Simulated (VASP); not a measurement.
# Rb2Li (Fd-3m) in VASP: relaxation of cell and atoms with PBE

Aim: the relaxation of cell and atoms of Rb2Li with PBE.

Everything below comes from runs of VASP 6.6.1. Logs are shortened: lines on timing, memory, paths and dates and some standing lists are left out, and cuts for length are marked.

## Step 1: The cell of the first run

It takes space group Fd-3m (No. 227, cubic). Conventional cell: a = 11.954 Å, b = 11.954 Å, c = 11.954 Å, α = 90.00°, β = 90.00°, γ = 90.00°. Rb (site symmetry -3m) has 6 Rb at 4.23 Å and 6 Li at 4.96 Å within 5.5 Å.

## Step 2: Relaxation of cell and atoms, PBE

File INCAR:

```
ALGO = Fast
EDIFF = 1E-6
EDIFFG = -0.01
ENCUT = 600
GGA = PE
IBRION = 2
ISIF = 3
ISMEAR = 0
LASPH = T
LCHARG = F
LREAL = F
LWAVE = F
NELM = 80
NSW = 100
PREC = Accurate
SIGMA = 0.1
```

File KPOINTS:

```
k-points
0
Gamma
  6 6 6
```

File POSCAR:

```
Rb2Li
1.0
    0.0000000000      5.9772243465      5.9772243465
    5.9772243465      0.0000000000      5.9772243465
    5.9772243465      5.9772243465      0.0000000000
Rb Li
4 2
Direct
    0.1250000000      0.1250000000      0.1250000000
    0.6250000000      0.1250000000      0.1250000000
    0.1250000000      0.1250000000      0.6250000000
    0.1250000000      0.6250000000      0.1250000000
    0.5000000000      0.5000000000      0.5000000000
    0.7500000000      0.7500000000      0.7500000000
```

Potentials or basis: VASP PAW PBE potentials, release 64 (Rb_sv, Li_sv).

The run is started by

```console
> cat potpaw_PBE.64/Rb_sv/POTCAR potpaw_PBE.64/Li_sv/POTCAR > POTCAR
> mpirun -np 1 vasp_std > vasp.out
```

OUTCAR:

```text
EDIFF = 1E-6
   EDIFFG = -0.01
   ENCUT = 600
   GGA = PE
   IBRION = 2
   ISIF = 3
   ISMEAR = 0
   LASPH = T
   LREAL = F
   NELM = 80
   NSW = 100
   PREC = Accurate

 ion  position               nearest neighbor table
   1  0.125  0.125  0.125-   2 4.23   3 4.23   4 4.23   3 4.23   4 4.23   2 4.23
   2  0.625  0.125  0.125-   1 4.23   3 4.23   4 4.23   1 4.23   3 4.23   4 4.23
   3  0.125  0.125  0.625-   1 4.23   1 4.23   2 4.23   4 4.23   4 4.23   2 4.23
   4  0.125  0.625  0.125-   1 4.23   3 4.23   1 4.23   2 4.23   3 4.23   2 4.23
   5  0.500  0.500  0.500-
   6  0.750  0.750  0.750-

  LATTYP: Found a face centered cubic cell.
 ALAT       =    11.9544486930

  Lattice vectors:

 A1 = (   0.0000000000,   5.9772243465,   5.9772243465)
 A2 = (   5.9772243465,   0.0000000000,   5.9772243465)
 A3 = (   5.9772243465,   5.9772243465,   0.0000000000)

Analysis of symmetry for initial positions (statically):
=====================================================================
 Subroutine PRICEL returns:
 Original cell was already a primitive cell.

 Routine SETGRP: Setting up the symmetry group for a
 face centered cubic supercell.

 Subroutine GETGRP returns: Found 48 space group operations
 (whereof 24 operations were pure point group operations)
 out of a pool of 48 trial point group operations.

The static configuration has the point symmetry T_d .
 The point group associated with its full space group is O_h .

Analysis of symmetry for dynamics (positions and initial velocities):
=====================================================================
 Subroutine PRICEL returns:
 Original cell was already a primitive cell.

 Routine SETGRP: Setting up the symmetry group for a
 face centered cubic supercell.

 Subroutine GETGRP returns: Found 48 space group operations
 (whereof 24 operations were pure point group operations)
 out of a pool of 48 trial point group operations.

The dynamic configuration has the point symmetry T_d .
 The point group associated with its full space group is O_h .

 Subroutine INISYM returns: Found 48 space group operations
 (whereof 24 operations are pure point group operations),
 and found     1 'primitive' translations

----------------------------------------------------------------------------------------

                                     Primitive cell

  volume of cell :     427.0991

  direct lattice vectors                    reciprocal lattice vectors
     0.000000000  5.977224346  5.977224346    -0.083650867  0.083650867  0.083650867
     5.977224346  0.000000000  5.977224346     0.083650867 -0.083650867  0.083650867
     5.977224346  5.977224346  0.000000000     0.083650867  0.083650867 -0.083650867

  length of vectors
     8.453071736  8.453071736  8.453071736     0.144887552  0.144887552  0.144887552

  position of ions in fractional coordinates (direct lattice)
     0.125000000  0.125000000  0.125000000
     0.625000000  0.125000000  0.125000000
     0.125000000  0.125000000  0.625000000
     0.125000000  0.625000000  0.125000000
     0.500000000  0.500000000  0.500000000
     0.750000000  0.750000000  0.750000000

  ion indices of the primitive-cell ions
   primitive index   ion index
                 1           1
                 2           2
                 3           3
                 4           4
                 5           5
                 6           6

----------------------------------------------------------------------------------------

 KPOINTS: k-points

Automatic generation of k-mesh.
 Grid dimensions read from file:
 generate k-points for:    6    6    6

 Generating k-lattice:

  Cartesian coordinates                     Fractional coordinates (reciprocal lattice)
    -0.013941811  0.013941811  0.013941811     0.166666667  0.000000000  0.000000000
     0.013941811 -0.013941811  0.013941811     0.000000000  0.166666667  0.000000000
     0.013941811  0.013941811 -0.013941811     0.000000000  0.000000000  0.166666667

  Length of vectors
     0.024147925  0.024147925  0.024147925

  Shift w.r.t. Gamma in fractional coordinates (k-lattice)
     0.000000000  0.000000000  0.000000000

 Subroutine IBZKPT returns following result:
 ===========================================

 Found     16 irreducible k-points:

 Following reciprocal coordinates:
            Coordinates               Weight
  0.000000  0.000000  0.000000      1.000000
  0.166667  0.000000  0.000000      8.000000
  0.333333  0.000000  0.000000      8.000000
  0.500000  0.000000  0.000000      4.000000
  0.166667  0.166667  0.000000      6.000000
  0.333333  0.166667  0.000000     24.000000
[... 8 lines left out ...]
 -0.333333  0.333333  0.166667     24.000000
 -0.333333  0.500000  0.166667     12.000000
   k-points           NKPTS =     16   k-points in BZ     NKDIM =     16   number of bands    NBANDS=     25
   number of dos      NEDOS =    301   number of ions     NIONS =      6
   total plane-waves  NPLWV = 343000
   dimension x,y,z NGX =    70 NGY =   70 NGZ =   70
   dimension x,y,z NGXF=   140 NGYF=  140 NGZF=  140
   ions per type =               4   2
   NGX,Y,Z   is equivalent  to a cutoff of  13.77, 13.77, 13.77 a.u.
   NGXF,Y,Z  is equivalent  to a cutoff of  27.53, 27.53, 27.53 a.u.
 SYSTEM =  unknown system
   PREC   = accura    normal or accurate (medium, high low for compatibility)
   ISTART =      0    job   : 0-new  1-cont  2-samecut
   ICHARG =      2    charge: 1-file 2-atom 10-const
   ISPIN  =      1    spin polarized calculation?
   LNONCOLLINEAR =      F non collinear calculations
   LSORBIT =      F    spin-orbit coupling
   LASPH  =      T    aspherical Exc in radial PAW
   ENCUT  =  600.0 eV  44.10 Ry    6.64 a.u.  16.88 16.88 16.88*2*pi/ulx,y,z
   NELM   =     80;   NELMIN=  2; NELMDL= -5     # of ELM steps
   EDIFF  = 0.1E-05   stopping-criterion for ELM
   LREAL  =      F    real-space projection
   EDIFFG = -.1E-01   stopping-criterion for IOM
   NSW    =    100    number of steps for IOM
   IBRION =      2    ionic relax: 0-MD 1-quasi-New 2-CG
   NFREE  =      1    steps in history (QN), initial steepest desc. (CG)
   ISIF   =      3    stress and relaxation
   ISYM   =      2    0-nonsym 1-usesym 2-fastsym
   POTIM  = 0.5000    time-step for ionic-motion
   TEBEG  =    0.0;   TEEND  =   0.0 temperature during run
   PSTRESS=    0.0 pullay stress
   NELECT =      42.0000    total number of electrons
   NUPDOWN=      -1.0000    fix difference up-down
   EMIN   =  10.00;   EMAX   =-10.00  energy-range for DOS
   EFERMI =   0.00;   METHOD = LEGACY
   ISMEAR =     0;   SIGMA  =   0.10  broadening in eV -4-tet -1-fermi 0-gaus
   EFERMI_NEDOS =   21; number of points for ismear=-14 and -15
   IALGO  =     68    algorithm
   IMIX   =      4    mixing-type and parameters
     AMIX     =   0.40;   BMIX     =  1.00
     AMIX_MAG =   1.60;   BMIX_MAG =  1.00
  volume/ion in A,a.u.               =      71.18       480.37
  Fermi-wavevector in a.u.,A,eV,Ry     =   0.755640  1.427953  7.768819  0.570992
  Thomas-Fermi vector in A             =   1.853580
   LORBIT       =      0    0 simple, 1 ext, 2 COOP (PROOUT), +10 PAW based schemes
   GGA     = PE    functional components
   LHFCALC =     F    Hartree Fock is set to
   AEXX    =    0.0000 exact exchange contribution
   IVDW    =     0    specifies the selected vdW correction
   LEPSILON=     F    determine dielectric tensor
   LRPA    =     F    only Hartree local field effects (RPA)
 conjugate gradient relaxation of ions
 non-spin polarized calculation
 RMM-DIIS sequential band-by-band and
 Gauss-broadening in eV      SIGMA  =   0.10
  energy-cutoff  :      600.00
  volume of cell :      427.10
 maximum number of plane-waves:     14344
 NGX is ok and might be reduce to    70

 number of electron      42.0000007 magnetization

 Free energy of the ion-electron system (eV)
  ---------------------------------------------------
  ext. energy  EPLUGINS =         0.00000000
  ---------------------------------------------------
  free energy    TOTEN  =        -5.64711211 eV

  energy without entropy =       -5.62150338  energy(sigma->0) =       -5.63430775

 E-fermi :  -0.0810     XC(G=0):  -5.5854

 val. band max:       -0.0847043771   @ k =   0.5000   0.5000   0.0000
 cond. band min:      -0.0350986256   @ k =   0.3333   0.1667   0.0000
 fundamental gap:      0.0496057516
 Fermi energy:        -0.0810126210

 k-point     1 :       0.0000    0.0000    0.0000
  band No.  band energies     occupation
      1     -48.4130      2.00000
      2     -48.4130      2.00000
      3     -29.0850      2.00000
      4     -29.0571      2.00000
      5     -29.0571      2.00000
      6     -29.0571      2.00000
[... 17 lines left out ...]
     24       0.9844      0.00000
     25       1.1371      0.00000

 k-point     2 :       0.1667    0.0000    0.0000
  band No.  band energies     occupation
      1     -48.4130      2.00000
      2     -48.4130      2.00000
      3     -29.0836      2.00000
      4     -29.0585      2.00000
      5     -29.0571      2.00000
      6     -29.0571      2.00000
[... 17 lines left out ...]
     24       0.8600      0.00000
     25       0.9910      0.00000

 k-point     3 :       0.3333    0.0000    0.0000
  band No.  band energies     occupation
      1     -48.4130      2.00000
      2     -48.4130      2.00000
      3     -29.0803      2.00000
      4     -29.0619      2.00000
      5     -29.0571      2.00000
      6     -29.0571      2.00000
[... 328 lines left out ...]
 k-point    15 :      -0.3333    0.3333    0.1667
  band No.  band energies     occupation
      1     -48.4130      2.00000
      2     -48.4130      2.00000
      3     -29.0746      2.00000
      4     -29.0676      2.00000
      5     -29.0571      2.00000
      6     -29.0571      2.00000
[... 17 lines left out ...]
     24       0.8318      0.00000
     25       1.1341      0.00000

 k-point    16 :      -0.3333    0.5000    0.1667
  band No.  band energies     occupation
      1     -48.4130      2.00000
      2     -48.4130      2.00000
      3     -29.0711      2.00000
      4     -29.0711      2.00000
      5     -29.0571      2.00000
      6     -29.0571      2.00000
[... 17 lines left out ...]
     24       0.6500      0.00000
     25       1.3237      0.00000

------------------------ aborting loop because EDIFF is reached ----------------------------------------

  FORCE on cell =-STRESS in cart. coord.  units (eV):
  Direction    XX          YY          ZZ          XY          YZ          ZX
  --------------------------------------------------------------------------------------
  -------------------------------------------------------------------------------------
  Total       -0.0001601     -0.0001601     -0.0001601      0.0000000      0.0000000      0.0000000
  in kB       -0.0006006     -0.0006006     -0.0006006      0.0000000      0.0000000      0.0000000
  external PRESSURE =      -0.0006006 kB  Pullay stress =       0.0000000 kB

 VOLUME and BASIS-vectors are now :
 -----------------------------------------------------------------------------
  energy-cutoff  :      600.00
  volume of cell :      427.10
      direct lattice vectors                 reciprocal lattice vectors
     0.000000000  5.977224346  5.977224346    -0.083650867  0.083650867  0.083650867
     5.977224346  0.000000000  5.977224346     0.083650867 -0.083650867  0.083650867
     5.977224346  5.977224346  0.000000000     0.083650867  0.083650867 -0.083650867

 POSITION                                       TOTAL-FORCE (eV/Angst)
 -----------------------------------------------------------------------------------
      1.49431      1.49431      1.49431        -0.000000     -0.000000      0.000000
      1.49431      4.48292      4.48292        -0.000000     -0.000000      0.000000
      4.48292      4.48292      1.49431        -0.000000     -0.000000      0.000000
      4.48292      1.49431      4.48292        -0.000000     -0.000000      0.000000
      5.97722      5.97722      5.97722         0.000000      0.000000     -0.000000
      8.96584      8.96584      8.96584        -0.000000     -0.000000      0.000000
 -----------------------------------------------------------------------------------
    total drift:                                0.000000      0.000000      0.000000

  FREE ENERGIE OF THE ION-ELECTRON SYSTEM (eV)
  ---------------------------------------------------
  free  energy   TOTEN  =        -5.6471121138 eV

  energy  without entropy=       -5.6215033829  energy(sigma->0) =       -5.63430775

 reached required accuracy - stopping structural energy minimisation
```

It took 16 min on 1 thread of Intel Xeon 6975P-C (Granite Rapids), shared host; peak memory 0.81 GiB.

Results:

- Free energy: -5.6471 eV
- Pressure after relaxing: 0.0 GPa
- Band gap on the k mesh: zero (bands 21 and 22 overlap by 1.16 eV)

Final structure:
```cif
data_structure
_symmetry_space_group_name_H-M 'P 1'
_symmetry_Int_Tables_number 1
_cell_length_a 8.4531
_cell_length_b 8.4531
_cell_length_c 8.4531
_cell_angle_alpha 60.000
_cell_angle_beta 60.000
_cell_angle_gamma 60.000
_cell_volume 427.10
loop_
_atom_site_label
_atom_site_type_symbol
_atom_site_fract_x
_atom_site_fract_y
_atom_site_fract_z
_atom_site_occupancy
Rb1 Rb 0.12500 0.12500 0.12500 1
Rb2 Rb 0.62500 0.12500 0.12500 1
Rb3 Rb 0.12500 0.12500 0.62500 1
Rb4 Rb 0.12500 0.62500 0.12500 1
Li1 Li 0.50000 0.50000 0.50000 1
Li2 Li 0.75000 0.75000 0.75000 1
```

Caveat: the cutoff is under 1.25 times the usual one of these potentials, so pressure, stress and relaxed cells hold a basis-set (Pulay) error; the relaxation stopped at its first step, so nothing moved.

The gap in the log of VASP goes by the Fermi energy; the results here count the filled bands.